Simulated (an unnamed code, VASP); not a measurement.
Two plane-wave programs on Pt

Contents of INCAR:

```
PREC = Accurate
ENCUT = 520
EDIFF = 1E-6
ISMEAR = 0
SIGMA = 0.15
LREAL = F
LASPH = T
NELM = 80
ALGO = Normal
ISIF = 2
LWAVE = F
LCHARG = F
GGA = PS
NBANDS = 17
```

Contents of KPOINTS:

```
regular mesh
0
Gamma
  18 18 10
```

The input POSCAR:

```
Pt
1.0
    2.9160000000      0.0000000000      0.0000000000
   -1.4580000000      2.5253300774      0.0000000000
    0.0000000000      0.0000000000      4.6285000000
Pt
2
Direct
    0.6666666667      0.3333333333      0.7500000000
    0.3333333333      0.6666666667      0.2500000000
```

Input for the unnamed code:

```yaml
crystal:
  lattice:
    - [2.916, 0.0, 0.0]
    - [-1.458, 2.5253300774, 0.0]
    - [0.0, 0.0, 4.6285]
  atoms:
    - { symbol: Pt, position: [0.6666666667, 0.3333333333, 0.75] }
    - { symbol: Pt, position: [0.3333333333, 0.6666666667, 0.25] }
basis:
  ecutwfc: 420
kpoints:
  mp_grid: { grid: [18, 18, 10] }
hamiltonian:
  xc: pbesol
scf:
  occupations: { method: gaussian, width: 0.15 }
output:
  forces: true
  stress: true
  eigenvalues: true
```

Alike in both runs: task single point; functional PBEsol; k mesh 18 × 18 × 10; occupations gaussian, width 0.15 eV; no spin polarisation.

|  | VASP | unnamed code |
| --- | --- | --- |
| version | VASP 6.6.1 | unnamed code |
| potentials or method | VASP PAW PBE potentials, release 64 (Pt) | scalar-relativistic, plane waves, PAW |
| plane-wave cutoff (eV) | 520 | 420 |
| valence electrons in the cell | 20 | 36 |

The unnamed code gave:

- gap on the k mesh at the Fermi level (eV): none
- pressure (GPa): -23.8
- traceless stress, the component that is largest in VASP (GPa): 4.08

Problem. Which values does VASP return?

Solution. gap on the k mesh at the Fermi level (eV): none; pressure (GPa): -24.1; traceless stress, the component that is largest in VASP (GPa): 4.05.

VASP's potentials were made for PBE, not for PBEsol. A gap of «none» marks a metal or a gap that the smearing closes. VASP's potentials hold 20 valence electrons a cell and the unnamed code's 36, so a difference there can come from the potentials and not from the codes.

Neither program's run includes spin-orbit coupling.

Cost of the runs:

- unnamed code: 12 s of wall time on 1 thread of an Arm Neoverse N1, started by `dft run input.yaml --threads 1 --pin off --max-ram 2048MiB --backend cpu --events-out ev --progress --plain --runs-dir out`.

Each time is that of a single run on a shared host, so it is rough. A run may also have computed things that aren't shown. The unnamed code was a development build.
